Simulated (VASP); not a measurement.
# GaP (F-43m) in VASP: a series of runs

Runs on GaP. Level: PBE. Tasks: single point, relaxation of the atoms.

Program: VASP 6.6.1. These are calculated values, not measurements. Logs are shortened: lines on timing, memory, paths and dates and some standing lists are left out, and cuts for length are marked.

**1. The cell of the first run**

The structure is cubic, space group F-43m (No. 216). Conventional cell: a = 5.451 Å, b = 5.451 Å, c = 5.451 Å, α = 90.00°, β = 90.00°, γ = 90.00°. Within 3.1 Å of Ga (site symmetry -43m) lie 4 P at 2.36 Å. Within 3.1 Å of P (site symmetry -43m) lie 4 Ga at 2.36 Å.

**2. Single point, PBE**

Contents of INCAR:

```
  ALGO = Normal
  EDIFF = 1E-6
  ENCUT = 500
  GGA = PE
  GGA_COMPAT = F
  ISIF = 2
  ISMEAR = 0
  LASPH = T
  LCHARG = T
  LELF = T
  LREAL = F
  LVHAR = T
  LWAVE = F
  NBANDS = 16
  NELM = 120
  PREC = Accurate
  SIGMA = 0.01
```

Contents of KPOINTS:

```
k-points
0
Gamma
  4 4 4
```

Contents of POSCAR:

```
GaP
1.0
    0.0000000000      2.7252500000      2.7252500000
    2.7252500000      0.0000000000      2.7252500000
    2.7252500000      2.7252500000      0.0000000000
Ga P
1 1
Direct
   -0.0063604223     -0.0009898666      0.0076668833
    0.2436484642      0.2490117922      0.2576739865
```

Potentials or basis: VASP PAW PBE potentials, release 64 (Ga_d, P).

On the command line:

```console
$ cat potpaw_PBE.64/Ga_d/POTCAR potpaw_PBE.64/P/POTCAR > POTCAR
$ mpirun -np 1 vasp_std > vasp.out
```

OUTCAR:

```text
EDIFF = 1E-6
   ENCUT = 500
   GGA = PE
   ISIF = 2
   ISMEAR = 0
   LASPH = T
   LREAL = F
   NELM = 120
   PREC = Accurate

 ion  position               nearest neighbor table
   1  0.994  0.999  0.008-   2 2.36   2 2.36   2 2.36   2 2.36
   2  0.244  0.249  0.258-   1 2.36   1 2.36   1 2.36   1 2.36

  LATTYP: Found a face centered cubic cell.
 ALAT       =     5.4505000000

  Lattice vectors:

 A1 = (   0.0000000000,   2.7252500000,   2.7252500000)
 A2 = (   2.7252500000,   0.0000000000,   2.7252500000)
 A3 = (   2.7252500000,   2.7252500000,   0.0000000000)

Analysis of symmetry for initial positions (statically):
=====================================================================
 Subroutine PRICEL returns:
 Original cell was already a primitive cell.

 Routine SETGRP: Setting up the symmetry group for a
 face centered cubic supercell.

 Subroutine GETGRP returns: Found  6 space group operations
 (whereof  1 operations were pure point group operations)
 out of a pool of 48 trial point group operations.

The static configuration has the point symmetry C_1 .
 The point group associated with its full space group is C_3v.

Analysis of symmetry for dynamics (positions and initial velocities):
=====================================================================
 Subroutine PRICEL returns:
 Original cell was already a primitive cell.

 Routine SETGRP: Setting up the symmetry group for a
 face centered cubic supercell.

 Subroutine GETGRP returns: Found  6 space group operations
 (whereof  1 operations were pure point group operations)
 out of a pool of 48 trial point group operations.

The dynamic configuration has the point symmetry C_1 .
 The point group associated with its full space group is C_3v.

 Subroutine INISYM returns: Found  6 space group operations
 (whereof  1 operations are pure point group operations),
 and found     1 'primitive' translations

----------------------------------------------------------------------------------------

                                     Primitive cell

  volume of cell :      40.4808

  direct lattice vectors                    reciprocal lattice vectors
     0.000000000  2.725250000  2.725250000    -0.183469406  0.183469406  0.183469406
     2.725250000  0.000000000  2.725250000     0.183469406 -0.183469406  0.183469406
     2.725250000  2.725250000  0.000000000     0.183469406  0.183469406 -0.183469406

  length of vectors
     3.854085511  3.854085511  3.854085511     0.317778334  0.317778334  0.317778334

[... 67 lines left out ...]
   NELM   =    120;   NELMIN=  2; NELMDL= -5     # of ELM steps
   EDIFF  = 0.1E-05   stopping-criterion for ELM
   LREAL  =      F    real-space projection
   EDIFFG = 0.1E-04   stopping-criterion for IOM
   NSW    =      0    number of steps for IOM
   IBRION =     -1    ionic relax: 0-MD 1-quasi-New 2-CG
   NFREE  =      0    steps in history (QN), initial steepest desc. (CG)
   ISIF   =      2    stress and relaxation
   ISYM   =      2    0-nonsym 1-usesym 2-fastsym
   POTIM  = 0.5000    time-step for ionic-motion
   TEBEG  =    0.0;   TEEND  =   0.0 temperature during run
   PSTRESS=    0.0 pullay stress
   NELECT =      18.0000    total number of electrons
   NUPDOWN=      -1.0000    fix difference up-down
   EMIN   =  10.00;   EMAX   =-10.00  energy-range for DOS
   EFERMI =   0.00;   METHOD = LEGACY
   ISMEAR =     0;   SIGMA  =   0.01  broadening in eV -4-tet -1-fermi 0-gaus
   EFERMI_NEDOS =   21; number of points for ismear=-14 and -15
   IALGO  =     38    algorithm
   IMIX   =      4    mixing-type and parameters
     AMIX     =   0.40;   BMIX     =  1.00
     AMIX_MAG =   1.60;   BMIX_MAG =  1.00
  volume/ion in A,a.u.               =      20.24       136.59
  Fermi-wavevector in a.u.,A,eV,Ry     =   1.249538  2.361284 21.243377  1.561344
  Thomas-Fermi vector in A             =   2.383574
   LORBIT       =      0    0 simple, 1 ext, 2 COOP (PROOUT), +10 PAW based schemes
   GGA     = PE    functional components
   LHFCALC =     F    Hartree Fock is set to
   AEXX    =    0.0000 exact exchange contribution
   IVDW    =     0    specifies the selected vdW correction
   LEPSILON=     F    determine dielectric tensor
   LRPA    =     F    only Hartree local field effects (RPA)
 non-spin polarized calculation
 Gauss-broadening in eV      SIGMA  =   0.01
  energy-cutoff  :      500.00
  volume of cell :       40.48
 maximum number of plane-waves:      1056
   NGX = 13   NGY = 13   NGZ = 13

 number of electron      18.0000000 magnetization

 Free energy of the ion-electron system (eV)
  ---------------------------------------------------
  ext. energy  EPLUGINS =         0.00000000
  ---------------------------------------------------
  free energy    TOTEN  =        -8.97596761 eV

  energy without entropy =       -8.97596761  energy(sigma->0) =       -8.97596761

 E-fermi :   4.7490     XC(G=0):  -9.8107

 val. band max:        4.6990502288   @ k =   0.0000   0.0000   0.0000
 cond. band min:       6.3274134244   @ k =   0.5000   0.5000   0.0000
 fundamental gap:      1.6283631956
 Fermi energy:         4.7489913235

 k-point     1 :       0.0000    0.0000    0.0000
  band No.  band energies     occupation
      1      -9.8992      2.00000
      2      -9.8992      2.00000
      3      -9.8992      2.00000
      4      -9.8009      2.00000
      5      -9.8009      2.00000
      6      -7.8014      2.00000
[... 224 lines left out ...]
      3      -9.8398      2.00000
      4      -9.8159      2.00000
      5      -9.7921      2.00000
      6      -4.7313      2.00000
[... 8 lines left out ...]
     15      16.5831      0.00000
     16      18.4181      0.00000

------------------------ aborting loop because EDIFF is reached ----------------------------------------

  FORCE on cell =-STRESS in cart. coord.  units (eV):
  Direction    XX          YY          ZZ          XY          YZ          ZX
  --------------------------------------------------------------------------------------
  -------------------------------------------------------------------------------------
  Total        0.7178920      0.7178920      0.7178920     -0.0000863     -0.0000863     -0.0000863
  in kB       28.4132320     28.4132320     28.4132320     -0.0034142     -0.0034142     -0.0034142
  external PRESSURE =      28.4132320 kB  Pullay stress =       0.0000000 kB

 VOLUME and BASIS-vectors are now :
 -----------------------------------------------------------------------------
  energy-cutoff  :      500.00
  volume of cell :       40.48
      direct lattice vectors                 reciprocal lattice vectors
     0.000000000  2.725250000  2.725250000    -0.183469406  0.183469406  0.183469406
     2.725250000  0.000000000  2.725250000     0.183469406 -0.183469406  0.183469406
     2.725250000  2.725250000  0.000000000     0.183469406  0.183469406 -0.183469406

 POSITION                                       TOTAL-FORCE (eV/Angst)
 -----------------------------------------------------------------------------------
      2.74345      2.72881      5.43047         0.000305      0.000305      0.000305
      1.38085      1.36623      1.34262        -0.000305     -0.000305     -0.000305
 -----------------------------------------------------------------------------------
    total drift:                                0.001301     -0.001895      0.000522

  FREE ENERGIE OF THE ION-ELECTRON SYSTEM (eV)
  ---------------------------------------------------
  free  energy   TOTEN  =        -8.9759676078 eV

  energy  without entropy=       -8.9759676078  energy(sigma->0) =       -8.97596761
```

stdout:

```text
POSCAR found type information on POSCAR GaP
 POSCAR found :  2 types and       2 ions
 scaLAPACK will be used
 LDA part: xc-table for (Slater+PW92), standard interpolation
 POSCAR, INCAR and KPOINTS ok, starting setup
 FFT: planning ... GRIDC
 FFT: planning ... GRID_SOFT
 FFT: planning ... GRID
 WAVECAR not read
 entering main loop
```

It took 7.8 s on 1 thread of AMD EPYC 7R13 (Zen 3), shared host; peak memory 0.12 GiB.

Results:

- Free energy: -8.9760 eV
- Pressure: 2.8 GPa
- Band gap on the k mesh: 1.63 eV (least direct gap 1.82 eV)

Caveat: the k points lie up to 0.50 Å⁻¹ apart. A k mesh can miss the band edges.

**3. Relaxation of the atoms, PBE**

Contents of INCAR:

```
SYSTEM = GaP
PREC = Accurate ; ENCUT = 450
EDIFF = 1E-7 ; ISMEAR = 0
SIGMA = 0.01 ; LREAL = .False.
LASPH = .True. ; NELM = 120
ALGO = Normal ; ISIF = 2
LWAVE = .False. ; LCHARG = .False.
GGA = PE ; IBRION = 2
NSW = 80 ; EDIFFG = -0.01
GGA_COMPAT = .False. ; NELMIN = 4
```

Contents of KPOINTS:

```
Automatic mesh
0
Gamma
  4 4 4
  0 0 0
```

Contents of POSCAR:

```
GaP
1.0
    0.0000000000      2.7252500000      2.7252500000
    2.7252500000      0.0000000000      2.7252500000
    2.7252500000      2.7252500000      0.0000000000
Ga P
1 1
Direct
    0.0000000000      0.0000000000      0.0000000000
    0.2500000000      0.2500000000      0.2500000000
```

Potentials or basis: VASP PAW PBE potentials, release 64 (Ga_d, P).

On the command line:

```console
$ cat potpaw_PBE.64/Ga_d/POTCAR potpaw_PBE.64/P/POTCAR > POTCAR
$ mpirun -np 1 vasp_std > vasp.out
```

It took 5.3 s on 1 thread of AMD EPYC 7R13 (Zen 3), shared host; peak memory 0.11 GiB.

The run converged. Its results:

```
Free energy             : -8.9755 eV
Pressure after relaxing : 2.8 GPa
Band gap on the k mesh  : 1.63 eV (least direct gap 1.82 eV)
```

Final structure:
```xyz
2
Lattice="0.0000 2.7252 2.7252 2.7252 0.0000 2.7252 2.7252 2.7252 0.0000" Properties=species:S:1:pos:R:3 pbc="T T T"
Ga    0.0000    0.0000    0.0000
P     1.3626    1.3626    1.3626
```

Levels at points of the mesh, in eV from the valence-band top:
```csv
k point,band 7,band 8,band 9,band 10,band 11,band 12
"(0.00, 0.00, 0.00)",0.00,0.00,0.00,1.82,3.86,3.86
"(0.50, 0.00, 0.00)",-6.65,-1.12,-1.12,1.65,4.69,4.69
"(0.50, 0.50, 0.00)",-6.78,-2.69,-2.69,1.63,1.80,10.58
```

Caveat: the k points lie up to 0.50 Å⁻¹ apart; the relaxation stopped at its first step, so nothing moved.
